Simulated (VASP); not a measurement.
# Ru (P6_3/mmc) in VASP: a series of runs, part 2 of 2

VASP 6.6.1. The steps go on from the part before.

### 3 Single point, PBE

INCAR

```
SYSTEM = Ru
  PREC = Accurate
  ENCUT = 500
  EDIFF = 1E-6
  ISMEAR = -1
  SIGMA = 0.01
  LREAL = .False.
  LASPH = .True.
  NELM = 120
  ALGO = Normal
  ISIF = 2
  LWAVE = .False.
  LCHARG = .False.
  GGA = PE
  NBANDS = 21
  GGA_COMPAT = .False.
```

KPOINTS

```
Automatic mesh
0
Gamma
  11 11 6
  0 0 0
```

POSCAR

```
Ru
1.0
    2.7057993300      0.0000000000      0.0000000000
   -1.3528996700      2.3432909600      0.0000000000
    0.0000000000      0.0000000000      4.2819000000
Ru
2
Direct
    0.3333333300      0.6666666700      0.2500000000
    0.6666666700      0.3333333300      0.7500000000
```

Potentials or basis: VASP PAW PBE potentials, release 64 (Ru_pv).

Started as:

```bash
$ cat potpaw_PBE.64/Ru_pv/POTCAR > POTCAR
$ mpirun -np 1 vasp_std > vasp.out
```

OUTCAR:

```text
SYSTEM = Ru
   PREC = Accurate
   ENCUT = 500
   EDIFF = 1E-6
   ISMEAR = -1
   LREAL = .False.
   LASPH = .True.
   NELM = 120
   ISIF = 2
   GGA = PE

 ion  position               nearest neighbor table
   1  0.333  0.667  0.250-   2 2.65   2 2.65   2 2.65   2 2.65   2 2.65   2 2.65
   2  0.667  0.333  0.750-   1 2.65   1 2.65   1 2.65   1 2.65   1 2.65   1 2.65

  LATTYP: Found a hexagonal cell.
 ALAT       =     2.7057993300
 C/A-ratio  =     1.5824898589

  Lattice vectors:

 A1 = (   2.7057993300,   0.0000000000,   0.0000000000)
 A2 = (  -1.3528996700,   2.3432909600,   0.0000000000)
 A3 = (   0.0000000000,   0.0000000000,   4.2819000000)

Analysis of symmetry for initial positions (statically):
=====================================================================
 Subroutine PRICEL returns:
 Original cell was already a primitive cell.

 Routine SETGRP: Setting up the symmetry group for a
 hexagonal supercell.

 Subroutine GETGRP returns: Found 24 space group operations
 (whereof 12 operations were pure point group operations)
 out of a pool of 24 trial point group operations.

The static configuration has the point symmetry D_3d.
[... 160 lines left out ...]

  energy without entropy =      -18.44963131  energy(sigma->0) =      -18.45031270

 E-fermi :  12.7890     XC(G=0): -14.1204

 val. band max:       12.7588001189   @ k =   0.2727   0.0000   0.0000
 cond. band min:      12.7943603167   @ k =   0.2727   0.1818   0.1667
 fundamental gap:      0.0355601978
 Fermi energy:        12.7889873345

 k-point     1 :       0.0000    0.0000    0.0000
  band No.  band energies     occupation
      1     -30.8036      2.00000
      2     -29.8692      2.00000
      3     -29.8692      2.00000
      4     -29.6990      2.00000
      5     -29.6990      2.00000
      6     -29.6594      2.00000
[... 565 lines left out ...]
     20      23.2702      0.00000
     21      24.5733      0.00000

 [... further k-points ...]

------------------------ aborting loop because EDIFF is reached ----------------------------------------

  FORCE on cell =-STRESS in cart. coord.  units (eV):
  Direction    XX          YY          ZZ          XY          YZ          ZX
  --------------------------------------------------------------------------------------
  -------------------------------------------------------------------------------------
  Total        0.7617698      0.7617698      0.7402113     -0.0000000      0.0000000      0.0000000
  in kB       44.9547917     44.9547918     43.6825513     -0.0000001      0.0000000      0.0000000
  external PRESSURE =      44.5307116 kB  Pullay stress =       0.0000000 kB

 VOLUME and BASIS-vectors are now :
 -----------------------------------------------------------------------------
  energy-cutoff  :      500.00
  volume of cell :       27.15
      direct lattice vectors                 reciprocal lattice vectors
     2.705799330  0.000000000  0.000000000     0.369576557  0.213375125  0.000000000
    -1.352899670  2.343290960  0.000000000     0.000000000  0.426750249  0.000000000
     0.000000000  0.000000000  4.281900000     0.000000000  0.000000000  0.233541185

 POSITION                                       TOTAL-FORCE (eV/Angst)
 -----------------------------------------------------------------------------------
     -0.00000      1.56219      1.07048         0.000000     -0.000000      0.000000
      1.35290      0.78110      3.21143        -0.000000      0.000000      0.000000
 -----------------------------------------------------------------------------------
    total drift:                               -0.000004      0.000003     -0.000000

  FREE ENERGIE OF THE ION-ELECTRON SYSTEM (eV)
  ---------------------------------------------------
  free  energy   TOTEN  =       -18.4509940760 eV

  energy  without entropy=      -18.4496313149  energy(sigma->0) =      -18.45031270
```

Run time: 25 s. Hardware: 1 thread of Intel Xeon 8481C, shared host; peak memory 0.15 GiB.

What came out:

| Quantity | Value |
| --- | --- |
| Free energy | -18.4510 eV |
| Pressure | 4.5 GPa |
| Band gap on the k mesh | zero (bands 14 and 15 overlap by 3.07 eV) |

Stress tensor (GPa, compression positive):
```
4.50 0.00 0.00
0.00 4.50 0.00
0.00 0.00 4.37
```

Levels at points of the mesh, in eV from the Fermi level:
| k point | band 12 | band 13 | band 14 | band 15 | band 16 | band 17 |
| --- | --- | --- | --- | --- | --- | --- |
| (0.00, 0.00, 0.00) | -1.86 | -1.86 | -1.33 | -1.33 | 1.24 | 1.24 |
| (0.00, 0.00, 0.50) | -2.70 | -2.66 | -2.66 | 0.60 | 0.60 | 0.60 |

Caveat: the cell stands under pressure.

### 4 Single point, PBE

INCAR

```
SYSTEM = Ru
PREC     = Accurate       ! precision mode
ENCUT    = 500            ! plane-wave cutoff, eV
EDIFF    = 1E-6           ! SCF threshold, eV
ISMEAR   = -1             ! smearing method
SIGMA    = 0.05           ! smearing width, eV
LREAL    = .False.        ! projectors in reciprocal space
LASPH    = .True.         ! aspherical terms in the spheres
NELM     = 120            ! most SCF steps
ALGO     = Normal         ! electronic algorithm
ISIF     = 2              ! what is computed and relaxed
LWAVE    = .False.        ! write WAVECAR
LCHARG   = .False.        ! write CHGCAR
GGA      = PE             ! functional
NBANDS   = 21             ! bands
GGA_COMPAT= .False.
```

KPOINTS

```
regular mesh
0
Gamma
  11 11 6
  0 0 0
```

POSCAR is that of step 3.

Potentials or basis: VASP PAW PBE potentials, release 64 (Ru_pv).

Started as:

```bash
$ cat potpaw_PBE.64/Ru_pv/POTCAR > POTCAR
$ mpirun -np 1 vasp_std > vasp.out
```

OUTCAR:

```text
SYSTEM = Ru
   PREC = Accurate
   ENCUT = 500
   EDIFF = 1E-6
   ISMEAR = -1
   LREAL = .False.
   LASPH = .True.
   NELM = 120
   ISIF = 2
   GGA = PE

 ion  position               nearest neighbor table
   1  0.333  0.667  0.250-   2 2.65   2 2.65   2 2.65   2 2.65   2 2.65   2 2.65
   2  0.667  0.333  0.750-   1 2.65   1 2.65   1 2.65   1 2.65   1 2.65   1 2.65

  LATTYP: Found a hexagonal cell.
 ALAT       =     2.7057993300
 C/A-ratio  =     1.5824898589

  Lattice vectors:

 A1 = (   2.7057993300,   0.0000000000,   0.0000000000)
 A2 = (  -1.3528996700,   2.3432909600,   0.0000000000)
 A3 = (   0.0000000000,   0.0000000000,   4.2819000000)

Analysis of symmetry for initial positions (statically):
=====================================================================
 Subroutine PRICEL returns:
 Original cell was already a primitive cell.

 Routine SETGRP: Setting up the symmetry group for a
 hexagonal supercell.

 Subroutine GETGRP returns: Found 24 space group operations
 (whereof 12 operations were pure point group operations)
 out of a pool of 24 trial point group operations.

The static configuration has the point symmetry D_3d.
 The point group associated with its full space group is D_6h.

Analysis of symmetry for dynamics (positions and initial velocities):
=====================================================================
 Subroutine PRICEL returns:
 Original cell was already a primitive cell.

 Routine SETGRP: Setting up the symmetry group for a
 hexagonal supercell.

 Subroutine GETGRP returns: Found 24 space group operations
 (whereof 12 operations were pure point group operations)
 out of a pool of 24 trial point group operations.

The dynamic configuration has the point symmetry D_3d.
 The point group associated with its full space group is D_6h.

 Subroutine INISYM returns: Found 24 space group operations
 (whereof 12 operations are pure point group operations),
 and found     1 'primitive' translations

----------------------------------------------------------------------------------------

                                     Primitive cell

  volume of cell :      27.1493

  direct lattice vectors                    reciprocal lattice vectors
     2.705799330  0.000000000  0.000000000     0.369576557  0.213375125  0.000000000
    -1.352899670  2.343290960  0.000000000     0.000000000  0.426750249  0.000000000
     0.000000000  0.000000000  4.281900000     0.000000000  0.000000000  0.233541185

  length of vectors
     2.705799330  2.705799335  4.281900000     0.426750249  0.426750249  0.233541185

  position of ions in fractional coordinates (direct lattice)
     0.333333330  0.666666670  0.250000000
     0.666666670  0.333333330  0.750000000

  ion indices of the primitive-cell ions
   primitive index   ion index
                 1           1
                 2           2

----------------------------------------------------------------------------------------

 KPOINTS: regular mesh

Automatic generation of k-mesh.
 Grid dimensions read from file:
 generate k-points for:   11   11    6

 Generating k-lattice:

  Cartesian coordinates                     Fractional coordinates (reciprocal lattice)
     0.033597869  0.019397739  0.000000000     0.090909091  0.000000000  0.000000000
     0.000000000  0.038795477  0.000000000     0.000000000  0.090909091  0.000000000
     0.000000000  0.000000000  0.038923531     0.000000000  0.000000000  0.166666667

  Length of vectors
     0.038795477  0.038795477  0.038923531

  Shift w.r.t. Gamma in fractional coordinates (k-lattice)
     0.000000000  0.000000000  0.000000000

 Subroutine IBZKPT returns following result:
 ===========================================

 Found     64 irreducible k-points:

 Following reciprocal coordinates:
            Coordinates               Weight
  0.000000  0.000000  0.000000      1.000000
  0.090909  0.000000  0.000000      6.000000
  0.181818  0.000000  0.000000      6.000000
  0.272727  0.000000  0.000000      6.000000
  0.363636  0.000000  0.000000      6.000000
  0.454545  0.000000  0.000000      6.000000
[... 16 lines left out ...]
  0.090909  0.090909  0.166667     12.000000
  0.181818  0.090909  0.166667     24.000000
 [... further k-points ...]
   k-points           NKPTS =     64   k-points in BZ     NKDIM =     64   number of bands    NBANDS=     21
   number of dos      NEDOS =    301   number of ions     NIONS =      2
   total plane-waves  NPLWV =  12800
   dimension x,y,z NGX =    20 NGY =   20 NGZ =   32
   dimension x,y,z NGXF=    40 NGYF=   40 NGZF=   64
   ions per type =               2
   NGX,Y,Z   is equivalent  to a cutoff of  12.29, 12.29, 12.42 a.u.
   NGXF,Y,Z  is equivalent  to a cutoff of  24.58, 24.58, 24.85 a.u.
 SYSTEM =  Ru
   PREC   = accura    normal or accurate (medium, high low for compatibility)
   ISTART =      0    job   : 0-new  1-cont  2-samecut
   ICHARG =      2    charge: 1-file 2-atom 10-const
   ISPIN  =      1    spin polarized calculation?
   LNONCOLLINEAR =      F non collinear calculations
   LSORBIT =      F    spin-orbit coupling
   LASPH  =      T    aspherical Exc in radial PAW
   ENCUT  =  500.0 eV  36.75 Ry    6.06 a.u.   4.93  4.93  7.81*2*pi/ulx,y,z
   NELM   =    120;   NELMIN=  2; NELMDL= -5     # of ELM steps
   EDIFF  = 0.1E-05   stopping-criterion for ELM
   LREAL  =      F    real-space projection
   EDIFFG = 0.1E-04   stopping-criterion for IOM
   NSW    =      0    number of steps for IOM
   IBRION =     -1    ionic relax: 0-MD 1-quasi-New 2-CG
   NFREE  =      0    steps in history (QN), initial steepest desc. (CG)
   ISIF   =      2    stress and relaxation
   ISYM   =      2    0-nonsym 1-usesym 2-fastsym
   POTIM  = 0.5000    time-step for ionic-motion
   TEBEG  =    0.0;   TEEND  =   0.0 temperature during run
   PSTRESS=    0.0 pullay stress
   NELECT =      28.0000    total number of electrons
   NUPDOWN=      -1.0000    fix difference up-down
   EMIN   =  10.00;   EMAX   =-10.00  energy-range for DOS
   EFERMI =   0.00;   METHOD = LEGACY
   ISMEAR =    -1;   SIGMA  =   0.05  broadening in eV -4-tet -1-fermi 0-gaus
   EFERMI_NEDOS =   21; number of points for ismear=-14 and -15
   IALGO  =     38    algorithm
   IMIX   =      4    mixing-type and parameters
     AMIX     =   0.40;   BMIX     =  1.00
     AMIX_MAG =   1.60;   BMIX_MAG =  1.00
  volume/ion in A,a.u.               =      13.57        91.61
  Fermi-wavevector in a.u.,A,eV,Ry     =   1.654022  3.125649 37.222686  2.735790
  Thomas-Fermi vector in A             =   2.742361
   LORBIT       =      0    0 simple, 1 ext, 2 COOP (PROOUT), +10 PAW based schemes
   GGA     = PE    functional components
   LHFCALC =     F    Hartree Fock is set to
   AEXX    =    0.0000 exact exchange contribution
   IVDW    =     0    specifies the selected vdW correction
   LEPSILON=     F    determine dielectric tensor
   LRPA    =     F    only Hartree local field effects (RPA)
 non-spin polarized calculation
  energy-cutoff  :      500.00
  volume of cell :       27.15
 maximum number of plane-waves:       704
 NGX is ok and might be reduce to    20

 number of electron      28.0000008 magnetization

 Free energy of the ion-electron system (eV)
  ---------------------------------------------------
  ext. energy  EPLUGINS =         0.00000000
  ---------------------------------------------------
  free energy    TOTEN  =       -18.45984041 eV

  energy without entropy =      -18.44301899  energy(sigma->0) =      -18.45142970

 E-fermi :  12.7759     XC(G=0): -14.1208

 val. band max:       12.7568336792   @ k =   0.2727   0.0000   0.0000
 cond. band min:      12.7928096790   @ k =   0.2727   0.1818   0.0000
 fundamental gap:      0.0359759998
 Fermi energy:        12.7758906025

 k-point     1 :       0.0000    0.0000    0.0000
  band No.  band energies     occupation
      1     -30.8054      2.00000
      2     -29.8720      2.00000
      3     -29.8720      2.00000
      4     -29.7018      2.00000
      5     -29.7018      2.00000
      6     -29.6613      2.00000
[... 13 lines left out ...]
     20      23.2650      0.00000
     21      23.2943      0.00000
[... 529 lines left out ...]
 k-point    24 :       0.1818    0.0909    0.1667
  band No.  band energies     occupation
      1     -30.5974      2.00000
      2     -30.1674      2.00000
      3     -30.1192      2.00000
      4     -29.9640      2.00000
      5     -29.7940      2.00000
      6     -29.7612      2.00000
[... 13 lines left out ...]
     20      23.2649      0.00000
     21      24.5727      0.00000

 [... further k-points ...]

------------------------ aborting loop because EDIFF is reached ----------------------------------------

  FORCE on cell =-STRESS in cart. coord.  units (eV):
  Direction    XX          YY          ZZ          XY          YZ          ZX
  --------------------------------------------------------------------------------------
  -------------------------------------------------------------------------------------
  Total        0.7688256      0.7688256      0.7575499     -0.0000000      0.0000000     -0.0000000
  in kB       45.3711824     45.3711825     44.7057640     -0.0000001      0.0000000     -0.0000000
  external PRESSURE =      45.1493763 kB  Pullay stress =       0.0000000 kB

 VOLUME and BASIS-vectors are now :
 -----------------------------------------------------------------------------
  energy-cutoff  :      500.00
  volume of cell :       27.15
      direct lattice vectors                 reciprocal lattice vectors
     2.705799330  0.000000000  0.000000000     0.369576557  0.213375125  0.000000000
    -1.352899670  2.343290960  0.000000000     0.000000000  0.426750249  0.000000000
     0.000000000  0.000000000  4.281900000     0.000000000  0.000000000  0.233541185

 POSITION                                       TOTAL-FORCE (eV/Angst)
 -----------------------------------------------------------------------------------
     -0.00000      1.56219      1.07048         0.000000     -0.000000      0.000000
      1.35290      0.78110      3.21143        -0.000000      0.000000      0.000000
 -----------------------------------------------------------------------------------
    total drift:                               -0.000004      0.000003     -0.000000

  FREE ENERGIE OF THE ION-ELECTRON SYSTEM (eV)
  ---------------------------------------------------
  free  energy   TOTEN  =       -18.4598404117 eV

  energy  without entropy=      -18.4430189899  energy(sigma->0) =      -18.45142970
```

It took 27 s on 1 thread of Intel Xeon 8481C, shared host; peak memory 0.15 GiB.

Results:

| Item | Value |
| --- | --- |
| Free energy | -18.4598 eV |
| Pressure | 4.5 GPa |
| Band gap on the k mesh | zero (bands 14 and 15 overlap by 3.06 eV) |

Caveat: the cell stands under pressure.

### 5 The runs side by side

| k mesh | smearing | gap on the mesh (eV) | pressure (GPa) |
| --- | --- | --- | --- |
| 6 × 6 × 3 | fermi-dirac 0.05 eV | none | 5.3 |
| 11 × 11 × 6 | fermi-dirac 0.01 eV | none | 4.5 |
| 11 × 11 × 6 | fermi-dirac 0.05 eV | none | 4.5 |

Alike in all rows: task single point; level PBE; potentials or basis VASP PAW PBE potentials, release 64 (Ru_pv); no spin polarisation; cell as given; cutoff (eV) 500.

Caveats: some runs use coarse meshes; the cell stands under pressure (at least some runs).

Total energies depend on the potentials used, so only differences within one code and one set of settings carry meaning.

The gap in the log of VASP goes by the Fermi energy; the results here count the filled bands.